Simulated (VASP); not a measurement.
Here is a VASP 6.6.1 calculation.

POSCAR

```
BN
1.0
    2.4988427122      0.0000000000      0.0000000000
   -1.2494213561      2.1640612688      0.0000000000
    0.0000000000      0.0000000000      6.5204103810
B N
2 2
Direct
    0.3333333333      0.6666666667      0.2500000000
    0.6666666667      0.3333333333      0.7500000000
    0.3333333333      0.6666666667      0.7500000000
    0.6666666667      0.3333333333      0.2500000000
```

File INCAR.step1:

```
SYSTEM = BN
ALGO     = Normal         ! electronic algorithm
EDIFF    = 1E-4           ! SCF threshold, eV
ENCUT    = 600            ! plane-wave cutoff, eV
GGA      = PE             ! functional
ISMEAR   = 0              ! smearing method
LASPH    = .True.         ! aspherical terms in the spheres
LCHARG   = .False.        ! write CHGCAR
LREAL    = .False.        ! projectors in reciprocal space
LWAVE    = .True.         ! write WAVECAR
NELM     = 100            ! most SCF steps
PREC     = Accurate       ! precision mode
SIGMA    = 0.02           ! smearing width, eV
```

INCAR.step2

```
SYSTEM = BN
ALGO     = Normal         ! electronic algorithm
BPARAM   = 11.95        
CPARAM   = 0.0093       
EDIFF    = 1E-7           ! SCF threshold, eV
EDIFFG   = -0.002         ! ionic threshold
ENCUT    = 600            ! plane-wave cutoff, eV
IBRION   = 2              ! ionic algorithm
ISIF     = 3              ! what is computed and relaxed
ISMEAR   = 0              ! smearing method
ISTART   = 1            
IVDW_NL  = 2            
LASPH    = .True.         ! aspherical terms in the spheres
LCHARG   = .False.        ! write CHGCAR
LMIXTAU  = .True.       
LREAL    = .False.        ! projectors in reciprocal space
LUSE_VDW = .True.       
LWAVE    = .False.        ! write WAVECAR
METAGGA  = R2SCAN         ! meta-GGA
NELM     = 100            ! most SCF steps
NSW      = 100            ! ionic steps
PREC     = Accurate       ! precision mode
SIGMA    = 0.02           ! smearing width, eV
```

File KPOINTS:

```
k-points
0
Gamma
  12 12 4
  0 0 0
```

Potentials or basis: VASP PAW PBE potentials, release 64 (B, N).

Command:

```console
$ cat potpaw_PBE.64/B/POTCAR potpaw_PBE.64/N/POTCAR > POTCAR
$ cp INCAR.step1 INCAR
$ mpirun -np 1 vasp_std > vasp.out
$ cp INCAR.step2 INCAR
$ mpirun -np 1 vasp_std > vasp.out
```

Question: Estimate the band gap on the k mesh.

Answer: 4.79 eV (least direct gap 5.19 eV).

Question: Estimate the space group after relaxing (to 0.1 Å).

Answer: P6_3/mmc (No. 194).

Final structure:
```
B N
1.0
     2.50242    0.00000    0.00000
    -1.25121    2.16716    0.00000
     0.00000    0.00000    6.49348
B N
2 2
Cartesian
  0.0000 1.4448 1.6234
  1.2512 0.7224 4.8701
  0.0000 1.4448 4.8701
  1.2512 0.7224 1.6234
```

Caveat: the PAW data sets were made with another functional, which shifts forces and pressure a little. r2SCAN opens gaps a little over a GGA but as a rule still falls short of measured ones.

The VASP run behind this (4 atoms in its input) took 15 min (wall time) on one MPI rank of Intel Xeon Platinum 8488C (Sapphire Rapids). The host was shared with other jobs.
